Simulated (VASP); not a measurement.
# Li2O (Fm-3m) in VASP: single point with PBE

Aim: the single point of Li2O with PBE.

Program: VASP 6.6.1. These are calculated values, not measurements. Logs are shortened: lines on timing, memory, paths and dates and some standing lists are left out, and cuts for length are marked.

**1. The cell of the first run**

It takes space group Fm-3m (No. 225, cubic). The conventional cell has a = 4.610 Å, b = 4.610 Å, c = 4.610 Å, α = 90.00°, β = 90.00°, γ = 90.00°. Li (site symmetry -43m) has 4 O at 2.00 Å and 6 Li at 2.30 to 2.31 Å within 2.6 Å. O (site symmetry m-3m) has 8 Li at 2.00 Å within 2.6 Å.

**2. Single point, PBE**

Contents of INCAR:

```
SYSTEM = Li2O
PREC     = Accurate       ! precision mode
ENCUT    = 750            ! plane-wave cutoff, eV
EDIFF    = 1E-6           ! SCF threshold, eV
ISMEAR   = 0              ! smearing method
SIGMA    = 0.05           ! smearing width, eV
LREAL    = .FALSE.        ! projectors in reciprocal space
LASPH    = .TRUE.         ! aspherical terms in the spheres
NELM     = 120            ! most SCF steps
ALGO     = Normal         ! electronic algorithm
ISIF     = 2              ! what is computed and relaxed
LWAVE    = .FALSE.        ! write WAVECAR
LCHARG   = .TRUE.         ! write CHGCAR
GGA      = PE             ! functional
LELF     = .TRUE.         ! ELF
LVHAR    = .TRUE.       
NBANDS   = 13             ! bands
GGA_COMPAT= .FALSE.
```

Contents of KPOINTS:

```
regular mesh
0
G
  14 14 14
  0 0 0
```

Contents of POSCAR:

```
Li2O
1.0
    0.0000000000      2.3050000000      2.3050000000
    2.3050000000      0.0000000000      2.3050000000
    2.3050000000      2.3050000000      0.0000000000
Li O
2 1
Direct
    0.2500000000      0.2500000000      0.2500000000
    0.7500000000      0.7500000000      0.7500000000
    0.0000000000      0.0000000000      0.0000000000
```

Potentials or basis: VASP PAW PBE potentials, release 64 (Li_sv, O).

Command:

```sh
$ cat potpaw_PBE.64/Li_sv/POTCAR potpaw_PBE.64/O/POTCAR > POTCAR
$ mpirun -np 1 vasp_std > vasp.out
```

OUTCAR:

```text
SYSTEM = Li2O
   PREC = Accurate
   ENCUT = 750
   EDIFF = 1E-6
   ISMEAR = 0
   LREAL = .FALSE.
   LASPH = .TRUE.
   NELM = 120
   ISIF = 2
   GGA = PE

 ion  position               nearest neighbor table
   1  0.250  0.250  0.250-   3 2.00   3 2.00   3 2.00   3 2.00   2 2.31   2 2.31   2 2.31   2 2.31
                             2 2.31   2 2.31
   2  0.750  0.750  0.750-   3 2.00   3 2.00   3 2.00   3 2.00   1 2.31   1 2.31   1 2.31   1 2.31
                             1 2.31   1 2.31
   3  0.000  0.000  0.000-   1 2.00   2 2.00   2 2.00   2 2.00   2 2.00   1 2.00   1 2.00   1 2.00

  LATTYP: Found a face centered cubic cell.
 ALAT       =     4.6100000000

  Lattice vectors:

 A1 = (   0.0000000000,   2.3050000000,   2.3050000000)
 A2 = (   2.3050000000,   0.0000000000,   2.3050000000)
 A3 = (   2.3050000000,   2.3050000000,   0.0000000000)

Analysis of symmetry for initial positions (statically):
=====================================================================
 Subroutine PRICEL returns:
 Original cell was already a primitive cell.

 Routine SETGRP: Setting up the symmetry group for a
 face centered cubic supercell.

 Subroutine GETGRP returns: Found 48 space group operations
 (whereof 48 operations were pure point group operations)
 out of a pool of 48 trial point group operations.

The static configuration has the point symmetry O_h .

Analysis of symmetry for dynamics (positions and initial velocities):
=====================================================================
 Subroutine PRICEL returns:
 Original cell was already a primitive cell.

 Routine SETGRP: Setting up the symmetry group for a
 face centered cubic supercell.

 Subroutine GETGRP returns: Found 48 space group operations
 (whereof 48 operations were pure point group operations)
 out of a pool of 48 trial point group operations.

The dynamic configuration has the point symmetry O_h .

 Subroutine INISYM returns: Found 48 space group operations
 (whereof 48 operations are pure point group operations),
 and found     1 'primitive' translations

----------------------------------------------------------------------------------------

                                     Primitive cell

  volume of cell :      24.4930

  direct lattice vectors                    reciprocal lattice vectors
     0.000000000  2.305000000  2.305000000    -0.216919740  0.216919740  0.216919740
     2.305000000  0.000000000  2.305000000     0.216919740 -0.216919740  0.216919740
     2.305000000  2.305000000  0.000000000     0.216919740  0.216919740 -0.216919740

  length of vectors
     3.259762261  3.259762261  3.259762261     0.375716010  0.375716010  0.375716010

  position of ions in fractional coordinates (direct lattice)
     0.250000000  0.250000000  0.250000000
     0.750000000  0.750000000  0.750000000
     0.000000000  0.000000000  0.000000000

  ion indices of the primitive-cell ions
   primitive index   ion index
                 1           1
                 2           2
                 3           3

----------------------------------------------------------------------------------------

 KPOINTS: regular mesh

Automatic generation of k-mesh.
 Grid dimensions read from file:
 generate k-points for:   14   14   14

 Generating k-lattice:

  Cartesian coordinates                     Fractional coordinates (reciprocal lattice)
    -0.015494267  0.015494267  0.015494267     0.071428571  0.000000000  0.000000000
     0.015494267 -0.015494267  0.015494267     0.000000000  0.071428571  0.000000000
     0.015494267  0.015494267 -0.015494267     0.000000000  0.000000000  0.071428571

  Length of vectors
     0.026836858  0.026836858  0.026836858

  Shift w.r.t. Gamma in fractional coordinates (k-lattice)
     0.000000000  0.000000000  0.000000000

 Subroutine IBZKPT returns following result:
 ===========================================

 Found    104 irreducible k-points:

 Following reciprocal coordinates:
            Coordinates               Weight
  0.000000  0.000000  0.000000      1.000000
  0.071429  0.000000  0.000000      8.000000
  0.142857  0.000000  0.000000      8.000000
  0.214286  0.000000  0.000000      8.000000
  0.285714  0.000000  0.000000      8.000000
  0.357143  0.000000  0.000000      8.000000
[... 16 lines left out ...]
  0.214286  0.142857  0.000000     24.000000
  0.285714  0.142857  0.000000     24.000000
 [... further k-points ...]
   k-points           NKPTS =    104   k-points in BZ     NKDIM =    104   number of bands    NBANDS=     13
   number of dos      NEDOS =    301   number of ions     NIONS =      3
   total plane-waves  NPLWV =  27000
   dimension x,y,z NGX =    30 NGY =   30 NGZ =   30
   dimension x,y,z NGXF=    60 NGYF=   60 NGZF=   60
   ions per type =               2   1
   NGX,Y,Z   is equivalent  to a cutoff of  15.30, 15.30, 15.30 a.u.
   NGXF,Y,Z  is equivalent  to a cutoff of  30.60, 30.60, 30.60 a.u.
 SYSTEM =  Li2O
   PREC   = accura    normal or accurate (medium, high low for compatibility)
   ISTART =      0    job   : 0-new  1-cont  2-samecut
   ICHARG =      2    charge: 1-file 2-atom 10-const
   ISPIN  =      1    spin polarized calculation?
   LNONCOLLINEAR =      F non collinear calculations
   LSORBIT =      F    spin-orbit coupling
   LASPH  =      T    aspherical Exc in radial PAW
   ENCUT  =  750.0 eV  55.12 Ry    7.42 a.u.   7.28  7.28  7.28*2*pi/ulx,y,z
   NELM   =    120;   NELMIN=  2; NELMDL= -5     # of ELM steps
   EDIFF  = 0.1E-05   stopping-criterion for ELM
   LREAL  =      F    real-space projection
   EDIFFG = 0.1E-04   stopping-criterion for IOM
   NSW    =      0    number of steps for IOM
   IBRION =     -1    ionic relax: 0-MD 1-quasi-New 2-CG
   NFREE  =      0    steps in history (QN), initial steepest desc. (CG)
   ISIF   =      2    stress and relaxation
   ISYM   =      2    0-nonsym 1-usesym 2-fastsym
   POTIM  = 0.5000    time-step for ionic-motion
   TEBEG  =    0.0;   TEEND  =   0.0 temperature during run
   PSTRESS=    0.0 pullay stress
   NELECT =      12.0000    total number of electrons
   NUPDOWN=      -1.0000    fix difference up-down
   EMIN   =  10.00;   EMAX   =-10.00  energy-range for DOS
   EFERMI =   0.00;   METHOD = LEGACY
   ISMEAR =     0;   SIGMA  =   0.05  broadening in eV -4-tet -1-fermi 0-gaus
   EFERMI_NEDOS =   21; number of points for ismear=-14 and -15
   IALGO  =     38    algorithm
   IMIX   =      4    mixing-type and parameters
     AMIX     =   0.40;   BMIX     =  1.00
     AMIX_MAG =   1.60;   BMIX_MAG =  1.00
  volume/ion in A,a.u.               =       8.16        55.10
  Fermi-wavevector in a.u.,A,eV,Ry     =   1.290588  2.438858 22.662103  1.665618
  Thomas-Fermi vector in A             =   2.422410
   LORBIT       =      0    0 simple, 1 ext, 2 COOP (PROOUT), +10 PAW based schemes
   GGA     = PE    functional components
   LHFCALC =     F    Hartree Fock is set to
   AEXX    =    0.0000 exact exchange contribution
   IVDW    =     0    specifies the selected vdW correction
   LEPSILON=     F    determine dielectric tensor
   LRPA    =     F    only Hartree local field effects (RPA)
 non-spin polarized calculation
 Gauss-broadening in eV      SIGMA  =   0.05
  energy-cutoff  :      750.00
  volume of cell :       24.49
 maximum number of plane-waves:      1163
 NGX is ok and might be reduce to    30

 number of electron      12.0000001 magnetization

 Free energy of the ion-electron system (eV)
  ---------------------------------------------------
  ext. energy  EPLUGINS =         0.00000000
  ---------------------------------------------------
  free energy    TOTEN  =       -14.35536746 eV

  energy without entropy =      -14.35536746  energy(sigma->0) =      -14.35536746

 E-fermi :   1.6175     XC(G=0):  -9.7784

 val. band max:        1.3663206977   @ k =   0.0000   0.0000   0.0000
 cond. band min:       6.3572733936   @ k =   0.5000   0.5000   0.0000
 fundamental gap:      4.9909526958
 Fermi energy:         1.6175442413

 k-point     1 :       0.0000    0.0000    0.0000
  band No.  band energies     occupation
      1     -41.6046      2.00000
      2     -41.2684      2.00000
      3     -14.0925      2.00000
      4       1.3663      2.00000
      5       1.3663      2.00000
      6       1.3663      2.00000
      7       6.6782      0.00000
      8      13.3400      0.00000
      9      13.3400      0.00000
     10      13.3400      0.00000
     11      20.4331      0.00000
     12      20.4331      0.00000
     13      20.4331      0.00000

 k-point     2 :       0.0714    0.0000    0.0000
  band No.  band energies     occupation
      1     -41.5996      2.00000
      2     -41.2720      2.00000
      3     -14.0823      2.00000
      4       1.1851      2.00000
      5       1.3415      2.00000
      6       1.3415      2.00000
      7       6.8229      0.00000
      8      13.3536      0.00000
      9      13.4184      0.00000
     10      13.4184      0.00000
     11      19.7818      0.00000
     12      19.7818      0.00000
     13      20.6068      0.00000

 k-point     3 :       0.1429    0.0000    0.0000
  band No.  band energies     occupation
      1     -41.5852      2.00000
      2     -41.2827      2.00000
      3     -14.0532      2.00000
      4       0.7166      2.00000
      5       1.2736      2.00000
      6       1.2736      2.00000
      7       7.2126      0.00000
      8      13.3557      0.00000
      9      13.6089      0.00000
     10      13.6089      0.00000
     11      18.8692      0.00000
     12      18.8692      0.00000
     13      21.0978      0.00000
[... 305 lines left out ...]
 k-point    23 :       0.2143    0.1429    0.0000
  band No.  band energies     occupation
      1     -41.5643      2.00000
      2     -41.2979      2.00000
      3     -14.0095      2.00000
      4       0.4683      2.00000
      5       0.9378      2.00000
      6       1.0306      2.00000
      7       7.5239      0.00000
      8      13.5555      0.00000
      9      13.6697      0.00000
     10      14.2688      0.00000
     11      16.2573      0.00000
     12      21.5139      0.00000
     13      22.3731      0.00000

 k-point    24 :       0.2857    0.1429    0.0000
  band No.  band energies     occupation
      1     -41.5414      2.00000
      2     -41.3155      2.00000
      3     -13.9669      2.00000
      4      -0.0694      2.00000
      5       0.8174      2.00000
      6       0.9851      2.00000
      7       7.9247      0.00000
      8      13.3312      0.00000
      9      13.7824      0.00000
     10      14.6104      0.00000
     11      16.1436      0.00000
     12      21.0233      0.00000
     13      22.8923      0.00000

 [... further k-points ...]

------------------------ aborting loop because EDIFF is reached ----------------------------------------

  FORCE on cell =-STRESS in cart. coord.  units (eV):
  Direction    XX          YY          ZZ          XY          YZ          ZX
  --------------------------------------------------------------------------------------
  -------------------------------------------------------------------------------------
  Total        0.0797997      0.0797997      0.0797997     -0.0000000      0.0000000      0.0000000
  in kB        5.2199833      5.2199833      5.2199833     -0.0000000      0.0000000      0.0000000
  external PRESSURE =       5.2199833 kB  Pullay stress =       0.0000000 kB

 VOLUME and BASIS-vectors are now :
 -----------------------------------------------------------------------------
  energy-cutoff  :      750.00
  volume of cell :       24.49
      direct lattice vectors                 reciprocal lattice vectors
     0.000000000  2.305000000  2.305000000    -0.216919740  0.216919740  0.216919740
     2.305000000  0.000000000  2.305000000     0.216919740 -0.216919740  0.216919740
     2.305000000  2.305000000  0.000000000     0.216919740  0.216919740 -0.216919740

 POSITION                                       TOTAL-FORCE (eV/Angst)
 -----------------------------------------------------------------------------------
      1.15250      1.15250      1.15250         0.000000      0.000000     -0.000000
      3.45750      3.45750      3.45750        -0.000000     -0.000000      0.000000
      0.00000      0.00000      0.00000         0.000000      0.000000     -0.000000
 -----------------------------------------------------------------------------------
    total drift:                                0.000000     -0.000000      0.000000

  FREE ENERGIE OF THE ION-ELECTRON SYSTEM (eV)
  ---------------------------------------------------
  free  energy   TOTEN  =       -14.3553674633 eV

  energy  without entropy=      -14.3553674633  energy(sigma->0) =      -14.35536746
```

Run time: 47 s. Hardware: 1 thread of Intel Xeon Platinum 8488C (Sapphire Rapids), shared host; peak memory 0.19 GiB.

What came out:

- Free energy: -14.3554 eV
- Pressure: 0.5 GPa
- Band gap on the k mesh: 4.99 eV (least direct gap 5.31 eV)

Levels at points of the mesh, in eV from the valence-band top:
```csv
k point,band 3,band 4,band 5,band 6,band 7,band 8,band 9,band 10
"(0.00, 0.00, 0.00)",-15.46,0.00,0.00,0.00,5.31,11.97,11.97,11.97
"(0.50, 0.00, 0.00)",-15.23,-2.79,-0.45,-0.45,9.25,9.87,12.10,12.10
"(0.50, 0.50, 0.00)",-15.18,-1.61,-1.39,-1.39,4.99,13.60,13.60,14.80
```
